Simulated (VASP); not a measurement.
Set up this calculation in VASP 6.6.1, as the native input.

```yaml
Task: single point
Functional: PBE
Potentials_or_basis: VASP PAW PBE potentials, release 64 (Ga_d, As)
Cutoff: 520 eV
k_mesh: 4 × 4 × 4
Occupations: gaussian, width 0.01 eV
Spin: no spin polarisation
Dipole_correction: no
Further_INCAR_settings: ALGO = Normal; EDIFF = 1e-07; NBANDS = 16
```

The structure of GaAs lies in POSCAR:

```
GaAs
1.0
    0.1100864723      2.8298481639      2.8298481639
    2.8298481639      0.1100864723      2.8298481639
    2.8298481639      2.8298481639      0.1100864723
Ga As
1 1
Direct
    0.0028271309      0.0028271309      0.0028271309
    0.2471728691      0.2471728691      0.2471728691
```

This cell differs from its parent crystal: epitaxial 111 strain -4.0%.

One way to write it, as run:

INCAR

```
SYSTEM = GaAs
  PREC = Accurate
  ENCUT = 520
  EDIFF = 1E-7
  ISMEAR = 0
  SIGMA = 0.01
  LREAL = .FALSE.
  LASPH = .TRUE.
  NELM = 60
  ALGO = Normal
  ISIF = 2
  LWAVE = .FALSE.
  LCHARG = .TRUE.
  GGA = PE
  LELF = .TRUE.
  LVHAR = .TRUE.
  NBANDS = 16
```

KPOINTS

```
regular mesh
0
G
  4 4 4
  0 0 0
```

Potentials or basis: VASP PAW PBE potentials, release 64 (Ga_d, As).

Launch:

```sh
$ cat potpaw_PBE.64/Ga_d/POTCAR potpaw_PBE.64/As/POTCAR > POTCAR
$ mpirun -np 1 vasp_std > vasp.out
```

It gave:

The pressure is 8.8 GPa. The largest force is 0.005 eV/Å. The band gap on the k mesh is 0.59 eV.

Caveat: the k points lie up to 0.50 Å⁻¹ apart; the cell differs from its parent crystal (epitaxial 111 strain -4.0%).

Run time: 28 s on 1 thread of Intel Xeon 8259CL, on a shared host, peak memory 0.17 GiB.
